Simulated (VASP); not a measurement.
# NaScSe2 (P1) in VASP: single point with PBEsol

Aim: the single point of NaScSe2 with PBEsol.

All numbers are computed with VASP 6.6.1; they aren't measurements. Logs are shortened: lines on timing, memory, paths and dates and some standing lists are left out, and cuts for length are marked.

**1. The cell of the first run**

The typed cell holds 16 atoms: a = 7.984 Å, b = 7.984 Å, c = 5.410 Å, α = 90.00°, β = 90.00°, γ = 90.00°.

**2. Single point, PBEsol**

File INCAR:

```
SYSTEM = NaScSe2
ALGO     = Normal         ! electronic algorithm
EDIFF    = 1E-7           ! SCF threshold, eV
ENCUT    = 520            ! plane-wave cutoff, eV
GGA      = PS             ! functional
ISIF     = 2              ! what is computed and relaxed
ISMEAR   = -1             ! smearing method
LASPH    = .TRUE.         ! aspherical terms in the spheres
LCHARG   = .TRUE.         ! write CHGCAR
LELF     = .TRUE.         ! ELF
LREAL    = Auto         
LVHAR    = .TRUE.       
LWAVE    = .FALSE.        ! write WAVECAR
NBANDS   = 74             ! bands
NELM     = 100            ! most SCF steps
PREC     = Accurate       ! precision mode
SIGMA    = 0.02           ! smearing width, eV
```

File KPOINTS:

```
k-points
0
G
  2 2 2
  0 0 0
```

File POSCAR:

```
NaScSe2
1.0
    7.9840020000      0.0000000000      0.0000000000
    0.0000000000      7.9840020000      0.0000000000
    0.0000000000      0.0000000000      5.4104830000
Na Se Sc
4 8 4
Direct
    0.0033570883     -0.0048625990     -0.0019447432
   -0.0051390268      0.5007006511     -0.0043197622
    0.4961292595     -0.0080683848     -0.0056490336
    0.4922432384      0.5023063621     -0.0069686939
   -0.0020846688     -0.0031603198      0.4997023371
    0.2470752137      0.2506737849     -0.0009806888
    0.0015194134      0.5003079909      0.5029641531
    0.2515008138      0.7532826269     -0.0007104726
    0.5032768028     -0.0010497242      0.5025059685
    0.7517857586      0.2490683244      0.0015266659
    0.5013942882      0.4989048099      0.5002174482
    0.7539195256      0.7487440509     -0.0020423315
    0.2470360103      0.2475180993      0.5052927807
    0.2493181991      0.7491537452      0.4984283289
    0.7553194501      0.2511182988      0.4924576974
    0.7468095574      0.7591007617      0.4989469517
```

Potentials or basis: VASP PAW PBE potentials, release 64 (Na_pv, Se, Sc_sv).

Command:

```console
cat potpaw_PBE.64/Na_pv/POTCAR potpaw_PBE.64/Se/POTCAR potpaw_PBE.64/Sc_sv/POTCAR > POTCAR
mpirun -np 1 vasp_std > vasp.out
```

OUTCAR:

```text
SYSTEM = NaScSe2
   EDIFF = 1E-7
   ENCUT = 520
   GGA = PS
   ISIF = 2
   ISMEAR = -1
   LASPH = .TRUE.
   LREAL = Auto
   NELM = 100
   PREC = Accurate

 ion  position               nearest neighbor table
   1  0.003  0.995  0.998-   5 2.70   5 2.71   8 2.77
   2  0.995  0.501  0.996-   7 2.67   7 2.75  12 2.76  10 2.79
   3  0.496  0.992  0.994-   9 2.66   8 2.73   9 2.75
   4  0.492  0.502  0.993-  11 2.67  11 2.75   8 2.78
   5  0.998  0.997  0.500-   1 2.70   1 2.71  16 2.76  15 2.81  14 2.82  13 2.82
   6  0.247  0.251  0.999-  13 2.67  13 2.74
   7  0.002  0.500  0.503-   2 2.67   2 2.75  15 2.80  14 2.80  13 2.81  16 2.90
   8  0.252  0.753  0.999-  14 2.70  14 2.71   3 2.73   1 2.77   4 2.78
   9  0.503  0.999  0.503-   3 2.66  16 2.73   3 2.75  14 2.84  15 2.85  13 2.85
  10  0.752  0.249  0.002-  15 2.66  15 2.75   2 2.79
  11  0.501  0.499  0.500-   4 2.67   4 2.75  15 2.83  14 2.84  13 2.86  16 2.86
  12  0.754  0.749  0.998-  16 2.70  16 2.71   2 2.76
  13  0.247  0.248  0.505-   6 2.67   6 2.74   7 2.81   5 2.82   9 2.85  11 2.86
  14  0.249  0.749  0.498-   8 2.70   8 2.71   7 2.80   5 2.82  11 2.84   9 2.84
  15  0.755  0.251  0.492-  10 2.66  10 2.75   7 2.80   5 2.81  11 2.83   9 2.85
  16  0.747  0.759  0.499-  12 2.70  12 2.71   9 2.73   5 2.76  11 2.86   7 2.90

  LATTYP: Found a simple tetragonal cell.
 ALAT       =     7.9840020000
 C/A-ratio  =     0.6776655367

  Lattice vectors:

 A1 = (   7.9840020000,   0.0000000000,   0.0000000000)
 A2 = (   0.0000000000,   7.9840020000,   0.0000000000)
 A3 = (   0.0000000000,   0.0000000000,   5.4104830000)

Analysis of symmetry for initial positions (statically):
=====================================================================
 Subroutine PRICEL returns:
 Original cell was already a primitive cell.

 Routine SETGRP: Setting up the symmetry group for a
 simple tetragonal supercell.

 Subroutine GETGRP returns: Found  1 space group operations
 (whereof  1 operations were pure point group operations)
 out of a pool of 16 trial point group operations.

The static configuration has the point symmetry C_1 .

Analysis of symmetry for dynamics (positions and initial velocities):
=====================================================================
 Subroutine PRICEL returns:
 Original cell was already a primitive cell.

 Routine SETGRP: Setting up the symmetry group for a
 simple tetragonal supercell.

 Subroutine GETGRP returns: Found  1 space group operations
 (whereof  1 operations were pure point group operations)
 out of a pool of 16 trial point group operations.
[... 118 lines left out ...]
   ISIF   =      2    stress and relaxation
   ISYM   =      2    0-nonsym 1-usesym 2-fastsym
   POTIM  = 0.5000    time-step for ionic-motion
   TEBEG  =    0.0;   TEEND  =   0.0 temperature during run
   PSTRESS=    0.0 pullay stress
   NELECT =     120.0000    total number of electrons
   NUPDOWN=      -1.0000    fix difference up-down
   EMIN   =  10.00;   EMAX   =-10.00  energy-range for DOS
   EFERMI =   0.00;   METHOD = LEGACY
   ISMEAR =    -1;   SIGMA  =   0.02  broadening in eV -4-tet -1-fermi 0-gaus
   EFERMI_NEDOS =   21; number of points for ismear=-14 and -15
   IALGO  =     38    algorithm
   IMIX   =      4    mixing-type and parameters
     AMIX     =   0.40;   BMIX     =  1.00
     AMIX_MAG =   1.60;   BMIX_MAG =  1.00
  volume/ion in A,a.u.               =      21.56       145.46
  Fermi-wavevector in a.u.,A,eV,Ry     =   1.151444  2.175914 18.038920  1.325823
  Thomas-Fermi vector in A             =   2.288102
   LORBIT       =      0    0 simple, 1 ext, 2 COOP (PROOUT), +10 PAW based schemes
   GGA     = PS    functional components
   LHFCALC =     F    Hartree Fock is set to
   AEXX    =    0.0000 exact exchange contribution
   IVDW    =     0    specifies the selected vdW correction
   LEPSILON=     F    determine dielectric tensor
   LRPA    =     F    only Hartree local field effects (RPA)
 non-spin polarized calculation
  energy-cutoff  :      520.00
  volume of cell :      344.89
 maximum number of plane-waves:      9308
 NGX is ok and might be reduce to    60
   NGX = 29   NGY = 29   NGZ = 21

 number of electron     120.0000018 magnetization

 Free energy of the ion-electron system (eV)
  ---------------------------------------------------
  ext. energy  EPLUGINS =         0.00000000
  ---------------------------------------------------
  free energy    TOTEN  =       -84.25551270 eV

  energy without entropy =      -84.24651585  energy(sigma->0) =      -84.25101427

 E-fermi :   3.1152     XC(G=0):  -9.7276

 val. band max:        3.1070475248   @ k =   0.0000   0.0000   0.5000
 cond. band min:       3.1369829132   @ k =   0.0000   0.0000   0.0000
 fundamental gap:      0.0299353884
 Fermi energy:         3.1152109668

 k-point     1 :       0.0000    0.0000    0.0000
  band No.  band energies     occupation
      1     -47.0284      2.00000
      2     -47.0182      2.00000
      3     -46.9764      2.00000
      4     -46.9469      2.00000
      5     -25.7440      2.00000
      6     -25.7370      2.00000
[... 589 lines left out ...]
     71       5.3380      0.00000
     72       5.3548      0.00000
 [bands above 72 left out]

------------------------ aborting loop because EDIFF is reached ----------------------------------------

  FORCE on cell =-STRESS in cart. coord.  units (eV):
  Direction    XX          YY          ZZ          XY          YZ          ZX
  --------------------------------------------------------------------------------------
  -------------------------------------------------------------------------------------
  Total       -2.7260403     -2.7321962      2.3551034     -0.0357333     -0.0178217     -0.0485401
  in kB      -12.6638437    -12.6924412     10.9406530     -0.1659994     -0.0827907     -0.2254933
  external PRESSURE =      -4.8052106 kB  Pullay stress =       0.0000000 kB

 VOLUME and BASIS-vectors are now :
 -----------------------------------------------------------------------------
  energy-cutoff  :      520.00
  volume of cell :      344.89
      direct lattice vectors                 reciprocal lattice vectors
     7.984002000  0.000000000  0.000000000     0.125250470  0.000000000  0.000000000
     0.000000000  7.984002000  0.000000000     0.000000000  0.125250470  0.000000000
     0.000000000  0.000000000  5.410483000     0.000000000  0.000000000  0.184826382

 POSITION                                       TOTAL-FORCE (eV/Angst)
 -----------------------------------------------------------------------------------
      0.02680      7.94518      5.39996        -0.080315      0.118967      0.048215
      7.94297      3.99759      5.38711         0.150262      0.002958      0.208304
      3.96110      7.91958      5.37992         0.156244      0.241845      0.239504
      3.93007      4.01041      5.37278         0.193177     -0.069513      0.217835
      7.96736      7.95877      2.70363         0.120347      0.089970     -0.046504
      1.97265      2.00138      5.40518         0.064783     -0.063407      0.019164
[... 8 lines left out ...]
      6.03047      2.00493      2.66443        -0.098076      0.104022      0.004071
      5.96253      6.06066      2.69954        -0.066594     -0.154296     -0.007572
 -----------------------------------------------------------------------------------
    total drift:                                0.009663     -0.002723      0.002931

  FREE ENERGIE OF THE ION-ELECTRON SYSTEM (eV)
  ---------------------------------------------------
  free  energy   TOTEN  =       -84.2555127009 eV

  energy  without entropy=      -84.2465158473  energy(sigma->0) =      -84.25101427
```

stdout:

```text
POSCAR found type information on POSCAR NaSeSc
 POSCAR found :  3 types and      16 ions
 scaLAPACK will be used
 -----------------------------------------------------------------------------
|                                                                             |
|                                                                             |
|     You enforced a specific xc type in the INCAR file but a different       |
|     I HOPE YOU KNOW WHAT YOU ARE DOING!                                     |
|                                                                             |
 -----------------------------------------------------------------------------

 LDA part: xc-table for (Slater+PW92), standard interpolation
 POSCAR, INCAR and KPOINTS ok, starting setup
 FFT: planning ... GRIDC
 FFT: planning ... GRID_SOFT
 FFT: planning ... GRID
 WAVECAR not read
 entering main loop
```

Run time: 18 min. Hardware: 1 thread of Intel Xeon 8259CL, shared host; peak memory 0.43 GiB.

What came out:

```
Free energy            : -84.2555 eV
Pressure               : -0.5 GPa
Largest force          : 0.375 eV/Å
Band gap on the k mesh : zero (bands 60 and 61 overlap by 0.03 eV)
```

Forces on the atoms (eV/Å):
```
Na  -0.080  0.119  0.048
Na   0.150  0.003  0.208
Na   0.156  0.242  0.240
Na   0.193 -0.070  0.218
Se   0.120  0.090 -0.047
Se   0.065 -0.063  0.019
Se   0.052 -0.070 -0.224
Se  -0.152 -0.125  0.003
Se  -0.108  0.043 -0.237
Se  -0.183 -0.041 -0.022
Se  -0.055 -0.011 -0.201
Se  -0.126 -0.043  0.037
Sc   0.087  0.143 -0.025
Sc   0.045 -0.165 -0.014
Sc  -0.098  0.104  0.004
Sc  -0.067 -0.154 -0.008
```

Caveat: the k points lie up to 0.58 Å⁻¹ apart; the atoms stand as in a frame of molecular dynamics; semilocal functionals underestimate gaps, and a narrow one can read as zero; the PAW data sets were made with another functional, which shifts forces and pressure a little.

The gap in the log of VASP goes by the Fermi energy; the results here count the filled bands.